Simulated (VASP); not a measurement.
# Be3Se2S (I4/mmm) in VASP: further runs

The runs below take Be3Se2S through relaxation of cell and atoms, single point, with PBE.

All numbers are computed with VASP 6.6.1; they aren't measurements. Logs are shortened: lines on timing, memory, paths and dates and some standing lists are left out, and cuts for length are marked.

**1. The cell of the first run**

Symmetry: I4/mmm, No. 139, tetragonal system. The conventional cell has a = 5.185 Å, b = 5.185 Å, c = 8.414 Å, α = 90.00°, β = 90.00°, γ = 90.00°. Within 3.5 Å of Be (site symmetry mmm) lie 2 Be at 2.59 Å and 2 S at 2.59 Å and 8 Se at 3.24 to 3.44 Å. Be (site symmetry 4/mmm) has 2 Se at 1.95 Å and 4 Be at 2.59 Å within 2.6 Å. Within 2.6 Å of Se (site symmetry 4mm) lie 1 Be at 1.95 Å and 1 S at 2.26 Å. Within 3.0 Å of S (site symmetry 4/mmm) lie 2 Se at 2.26 Å and 4 Be at 2.59 Å.

The cell was generated, and may not be a known phase.

**2. Relaxation of cell and atoms, PBE**

File INCAR:

```
SYSTEM = Be3Se2S
PREC     = Accurate       ! precision mode
ENCUT    = 600            ! plane-wave cutoff, eV
EDIFF    = 1E-7           ! SCF threshold, eV
ISMEAR   = 0              ! smearing method
SIGMA    = 0.15           ! smearing width, eV
LREAL    = .FALSE.        ! projectors in reciprocal space
LASPH    = .TRUE.         ! aspherical terms in the spheres
NELM     = 120            ! most SCF steps
ALGO     = Normal         ! electronic algorithm
ISIF     = 3              ! what is computed and relaxed
LWAVE    = .FALSE.        ! write WAVECAR
LCHARG   = .FALSE.        ! write CHGCAR
GGA      = PE             ! functional
IBRION   = 2              ! ionic algorithm
NSW      = 36             ! ionic steps
EDIFFG   = -0.08          ! ionic threshold
GGA_COMPAT= .FALSE.      
NELMIN   = 4
```

File KPOINTS:

```
Automatic mesh
0
G
  3 3 3
  0 0 0
```

File POSCAR:

```
Be3Se2S
1.0
   -2.5925385400      2.5925385400      4.2069195600
    2.5925385400     -2.5925385400      4.2069195600
    2.5925385400      2.5925385400     -4.2069195600
Be Se S
3 2 1
Direct
    0.5000000000      0.0000000000      0.5000000000
    0.0000000000      0.5000000000      0.5000000000
    0.5000000000      0.5000000000      0.0000000000
    0.2682614400      0.2682614400      0.0000000000
    0.7317385600      0.7317385600      0.0000000000
    0.0000000000      0.0000000000      0.0000000000
```

Potentials or basis: VASP PAW PBE potentials, release 64 (Be, Se, S).

On the command line:

```bash
> cat potpaw_PBE.64/Be/POTCAR potpaw_PBE.64/Se/POTCAR potpaw_PBE.64/S/POTCAR > POTCAR
> mpirun -np 1 vasp_std > vasp.out
```

OUTCAR:

```text
SYSTEM = Be3Se2S
   PREC = Accurate
   ENCUT = 600
   EDIFF = 1E-7
   ISMEAR = 0
   LREAL = .FALSE.
   LASPH = .TRUE.
   NELM = 120
   ISIF = 3
   GGA = PE
   IBRION = 2
   NSW = 36
   EDIFFG = -0.08
   NELMIN = 4

 ion  position               nearest neighbor table
   1  0.500  0.000  0.500-
   2  0.000  0.500  0.500-
   3  0.500  0.500  0.000-   4 1.95   5 1.95
   4  0.268  0.268  0.000-   3 1.95   6 2.26
   5  0.732  0.732  0.000-   3 1.95   6 2.26
   6  0.000  0.000  0.000-   4 2.26   5 2.26

  LATTYP: Found a body centered tetragonal cell.
 ALAT       =     5.1850770800
 C/A-ratio  =     1.6227028046

  Lattice vectors:

 A1 = (  -2.5925385400,   2.5925385400,   4.2069195600)
 A2 = (   2.5925385400,  -2.5925385400,   4.2069195600)
 A3 = (   2.5925385400,   2.5925385400,  -4.2069195600)

Analysis of symmetry for initial positions (statically):
=====================================================================
 Subroutine PRICEL returns:
 Original cell was already a primitive cell.

 Routine SETGRP: Setting up the symmetry group for a
 body centered tetragonal supercell.

 Subroutine GETGRP returns: Found 16 space group operations
 (whereof 16 operations were pure point group operations)
 out of a pool of 16 trial point group operations.

The static configuration has the point symmetry D_4h.

Analysis of symmetry for dynamics (positions and initial velocities):
=====================================================================
 Subroutine PRICEL returns:
 Original cell was already a primitive cell.

 Routine SETGRP: Setting up the symmetry group for a
 body centered tetragonal supercell.

 Subroutine GETGRP returns: Found 16 space group operations
 (whereof 16 operations were pure point group operations)
 out of a pool of 16 trial point group operations.

The dynamic configuration has the point symmetry D_4h.

 Subroutine INISYM returns: Found 16 space group operations
 (whereof 16 operations are pure point group operations),
 and found     1 'primitive' translations

----------------------------------------------------------------------------------------

                                     Primitive cell

  volume of cell :     113.1031

  direct lattice vectors                    reciprocal lattice vectors
    -2.592538540  2.592538540  4.206919560     0.000000000  0.192861164  0.118851809
     2.592538540 -2.592538540  4.206919560     0.192861164  0.000000000  0.118851809
     2.592538540  2.592538540 -4.206919560     0.192861164  0.192861164  0.000000000

  length of vectors
     5.580383889  5.580383889  5.580383889     0.226541786  0.226541786  0.272746873

  position of ions in fractional coordinates (direct lattice)
     0.500000000  0.000000000  0.500000000
     0.000000000  0.500000000  0.500000000
     0.500000000  0.500000000  0.000000000
     0.268261440  0.268261440  0.000000000
     0.731738560  0.731738560  0.000000000
     0.000000000  0.000000000  0.000000000

  ion indices of the primitive-cell ions
   primitive index   ion index
                 1           1
                 2           2
                 3           3
                 4           4
                 5           5
                 6           6

----------------------------------------------------------------------------------------

 KPOINTS: Automatic mesh

Automatic generation of k-mesh.
 Grid dimensions read from file:
 generate k-points for:    3    3    3

 Generating k-lattice:

  Cartesian coordinates                     Fractional coordinates (reciprocal lattice)
     0.000000000  0.064287055  0.039617270     0.333333333 -0.000000000  0.000000000
     0.064287055  0.000000000  0.039617270    -0.000000000  0.333333333  0.000000000
     0.064287055  0.064287055  0.000000000     0.000000000  0.000000000  0.333333333

  Length of vectors
     0.075513929  0.075513929  0.090915624

  Shift w.r.t. Gamma in fractional coordinates (k-lattice)
     0.000000000  0.000000000  0.000000000

 Subroutine IBZKPT returns following result:
 ===========================================

 Found      6 irreducible k-points:

 Following reciprocal coordinates:
            Coordinates               Weight
  0.000000  0.000000  0.000000      1.000000
  0.333333 -0.000000  0.000000      8.000000
  0.333333  0.333333  0.000000      8.000000
 -0.333333  0.333333  0.000000      4.000000
 -0.333333  0.333333  0.333333      4.000000
 -0.333333 -0.333333  0.333333      2.000000
   k-points           NKPTS =      6   k-points in BZ     NKDIM =      6   number of bands    NBANDS=     16
   number of dos      NEDOS =    301   number of ions     NIONS =      6
   total plane-waves  NPLWV = 110592
   dimension x,y,z NGX =    48 NGY =   48 NGZ =   48
   dimension x,y,z NGXF=    96 NGYF=   96 NGZF=   96
   ions per type =               3   2   1
   NGX,Y,Z   is equivalent  to a cutoff of  14.30, 14.30, 14.30 a.u.
   NGXF,Y,Z  is equivalent  to a cutoff of  28.60, 28.60, 28.60 a.u.
 SYSTEM =  Be3Se2S
   PREC   = accura    normal or accurate (medium, high low for compatibility)
   ISTART =      0    job   : 0-new  1-cont  2-samecut
   ICHARG =      2    charge: 1-file 2-atom 10-const
   ISPIN  =      1    spin polarized calculation?
   LNONCOLLINEAR =      F non collinear calculations
   LSORBIT =      F    spin-orbit coupling
   LASPH  =      T    aspherical Exc in radial PAW
   ENCUT  =  600.0 eV  44.10 Ry    6.64 a.u.  11.15 11.15 11.15*2*pi/ulx,y,z
   NELM   =    120;   NELMIN=  4; NELMDL= -5     # of ELM steps
   EDIFF  = 0.1E-06   stopping-criterion for ELM
   LREAL  =      F    real-space projection
   EDIFFG = -.8E-01   stopping-criterion for IOM
   NSW    =     36    number of steps for IOM
   IBRION =      2    ionic relax: 0-MD 1-quasi-New 2-CG
   NFREE  =      1    steps in history (QN), initial steepest desc. (CG)
   ISIF   =      3    stress and relaxation
   ISYM   =      2    0-nonsym 1-usesym 2-fastsym
   POTIM  = 0.5000    time-step for ionic-motion
   TEBEG  =    0.0;   TEEND  =   0.0 temperature during run
   PSTRESS=    0.0 pullay stress
   NELECT =      24.0000    total number of electrons
   NUPDOWN=      -1.0000    fix difference up-down
   EMIN   =  10.00;   EMAX   =-10.00  energy-range for DOS
   EFERMI =   0.00;   METHOD = LEGACY
   ISMEAR =     0;   SIGMA  =   0.15  broadening in eV -4-tet -1-fermi 0-gaus
   EFERMI_NEDOS =   21; number of points for ismear=-14 and -15
   IALGO  =     38    algorithm
   IMIX   =      4    mixing-type and parameters
     AMIX     =   0.40;   BMIX     =  1.00
     AMIX_MAG =   1.60;   BMIX_MAG =  1.00
  volume/ion in A,a.u.               =      18.85       127.21
  Fermi-wavevector in a.u.,A,eV,Ry     =   0.976458  1.845239 12.972758  0.953471
  Thomas-Fermi vector in A             =   2.107079
   LORBIT       =      0    0 simple, 1 ext, 2 COOP (PROOUT), +10 PAW based schemes
   GGA     = PE    functional components
   LHFCALC =     F    Hartree Fock is set to
   AEXX    =    0.0000 exact exchange contribution
   IVDW    =     0    specifies the selected vdW correction
   LEPSILON=     F    determine dielectric tensor
   LRPA    =     F    only Hartree local field effects (RPA)
 conjugate gradient relaxation of ions
 non-spin polarized calculation
 Gauss-broadening in eV      SIGMA  =   0.15
  energy-cutoff  :      600.00
  volume of cell :      113.10
 maximum number of plane-waves:      3817
 NGX is ok and might be reduce to    48

--------------------------------------- Ionic step        1  -------------------------------------------

 number of electron      23.9999999 magnetization

 Free energy of the ion-electron system (eV)
  ---------------------------------------------------
  ext. energy  EPLUGINS =         0.00000000
  ---------------------------------------------------
  free energy    TOTEN  =       -17.37433658 eV

  energy without entropy =      -17.35754281  energy(sigma->0) =      -17.36593970

------------------------ aborting loop because EDIFF is reached ----------------------------------------

  FORCE on cell =-STRESS in cart. coord.  units (eV):
  Direction    XX          YY          ZZ          XY          YZ          ZX
  --------------------------------------------------------------------------------------
  -------------------------------------------------------------------------------------
  Total       -6.6618326     -6.6618326     19.6624930      0.0000000      0.0000000     -0.0000000
  in kB      -94.3690652    -94.3690652    278.5316306      0.0000000      0.0000000     -0.0000000
  external PRESSURE =      29.9311668 kB  Pullay stress =       0.0000000 kB
[... 101 lines left out ...]
  FREE ENERGIE OF THE ION-ELECTRON SYSTEM (eV)
  ---------------------------------------------------
  free  energy   TOTEN  =       -19.2449224711 eV

  energy  without entropy=      -19.2287697063  energy(sigma->0) =      -19.23684609

 E-fermi :   4.0476     XC(G=0):  -9.5963

 val. band max:        3.8449261373   @ k =  -0.3333   0.3333   0.3333
 cond. band min:       4.2158402504   @ k =  -0.3333  -0.3333   0.3333
 fundamental gap:      0.3709141131
 Fermi energy:         4.0476102582

 k-point     1 :       0.0000    0.0000    0.0000
  band No.  band energies     occupation
      1     -10.1878      2.00000
      2      -8.0762      2.00000
      3      -7.9728      2.00000
      4      -1.4802      2.00000
      5      -1.4802      2.00000
      6      -0.8204      2.00000
[... 8 lines left out ...]
     15       6.8663      0.00000
     16       7.7563      0.00000
[... 78 lines left out ...]
  band No.  band energies     occupation
      1      -9.8632      2.00000
      2      -8.8573      2.00000
      3      -7.7170      2.00000
      4      -1.6357      2.00000
      5      -1.6357      2.00000
      6      -0.2528      2.00000
[... 8 lines left out ...]
     15       6.4707      0.00000
     16       7.1644      0.00000

[... ionic steps 4 to 12 ...]

--------------------------------------- Ionic step       13  -------------------------------------------

 number of electron      24.0000001 magnetization

------------------------ aborting loop because EDIFF is reached ----------------------------------------

  FORCE on cell =-STRESS in cart. coord.  units (eV):
  Direction    XX          YY          ZZ          XY          YZ          ZX
  --------------------------------------------------------------------------------------
  -------------------------------------------------------------------------------------
  Total       -0.3189181     -0.3189181      1.7629402      0.0000000      0.0000000      0.0000000
  in kB       -4.4555589     -4.4555589     24.6297878      0.0000000      0.0000000      0.0000000
  external PRESSURE =       5.2395566 kB  Pullay stress =       0.0000000 kB
[... 65 lines left out ...]
  energy  without entropy=      -21.8136935813  energy(sigma->0) =      -21.81525589

--------------------------------------- Ionic step       15  -------------------------------------------

 number of electron      23.9999998 magnetization

 Free energy of the ion-electron system (eV)
  ---------------------------------------------------
  ext. energy  EPLUGINS =         0.00000000
  ---------------------------------------------------
  free energy    TOTEN  =       -21.82850677 eV

  energy without entropy =      -21.82634657  energy(sigma->0) =      -21.82742667

 E-fermi :   2.3957     XC(G=0):  -8.6403

 val. band max:        2.1621881396   @ k =  -0.3333   0.3333   0.3333
 cond. band min:       2.6053373485   @ k =  -0.3333  -0.3333   0.3333
 fundamental gap:      0.4431492089
 Fermi energy:         2.3956719349

 k-point     1 :       0.0000    0.0000    0.0000
  band No.  band energies     occupation
      1     -11.2914      2.00000
      2      -9.8163      2.00000
      3      -9.5224      2.00000
      4      -2.9610      2.00000
      5      -2.9610      2.00000
      6      -2.2594      2.00000
[... 8 lines left out ...]
     15       5.3238      0.00000
     16       5.7267      0.00000
[... 126 lines left out ...]
  FREE ENERGIE OF THE ION-ELECTRON SYSTEM (eV)
  ---------------------------------------------------
  free  energy   TOTEN  =       -21.8285067736 eV

  energy  without entropy=      -21.8263465688  energy(sigma->0) =      -21.82742667

 reached required accuracy - stopping structural energy minimisation
```

Wall time 5 min (1 thread of Intel Xeon (Emerald Rapids), shared host); peak memory 0.34 GiB.

Results:

```
Free energy                           : -21.8285 eV
Relaxed volume                        : 19.64 Å³/atom
Relaxed cell                          : a = 6.862 Å, b = 6.862 Å, c = 6.862 Å, α = 142.71°, β = 142.71°, γ = 53.75°
Space group after relaxing (to 0.1 Å) : I4/mmm (No. 139)
Energy gained by relaxing             : 742.4 meV/atom
Ionic steps                           : 15
Pressure after relaxing               : 0.3 GPa
Largest force after relaxing          : 0.020 eV/Å
Band gap on the k mesh                : 0.44 eV (least direct gap 0.94 eV)
```

Forces in eV/Å, atoms in the order of the input:
```
Be   0.000  0.000  0.000
Be   0.000  0.000  0.000
Be   0.000  0.000  0.000
Se   0.000  0.000  0.020
Se   0.000  0.000 -0.020
S    0.000  0.000  0.000
```

The path:
```
step  energy change (eV)  largest force (eV/Å)  pressure (GPa)  volume (Å³)
   1              0.0000                1.2764            2.99       113.10
   2             -1.8356                2.6043           -7.45       117.33
   3             -1.8706                2.7318           -7.96       117.58
   4             -3.2976                2.6973           -2.84       103.32
   5             -3.7477                1.5580            5.65        92.98
   6             -4.0774                0.7019            6.93        96.88
   7             -4.0781                0.8548            7.06        97.11
   8             -4.3520                0.0530            1.66       106.00
   9             -4.3939                0.3163           -0.35       110.64
  10             -4.3966                0.4180           -0.86       111.99
  11             -4.4138                0.2402           -0.54       112.70
  12             -4.4330                0.1686            0.24       114.19
  13             -4.4340                0.3119            0.52       114.68
  14             -4.4425                0.2215            0.44       115.48
  15             -4.4542                0.0199            0.29       117.83
```

Final structure:
```
Be Se S
1.0
    -2.19368    2.19368    6.12113
     2.19368   -2.19368    6.12113
     2.19368    2.19368   -6.12113
Be Se S
3 2 1
Cartesian
  0.0000 2.1937 0.0000
  2.1937 0.0000 0.0000
  0.0000 0.0000 6.1211
  0.0000 0.0000 4.1897
  0.0000 0.0000 8.0525
  0.0000 0.0000 0.0000
```

Caveat: the k points lie up to 0.51 Å⁻¹ apart in the final cell; semilocal functionals underestimate gaps, and a narrow one can read as zero; a cell axis changed by over 15 % at a fixed basis, so the end point is rough.

(Part 1 of 2 ends here.)

The gap in the log of VASP goes by the Fermi energy; the results here count the filled bands.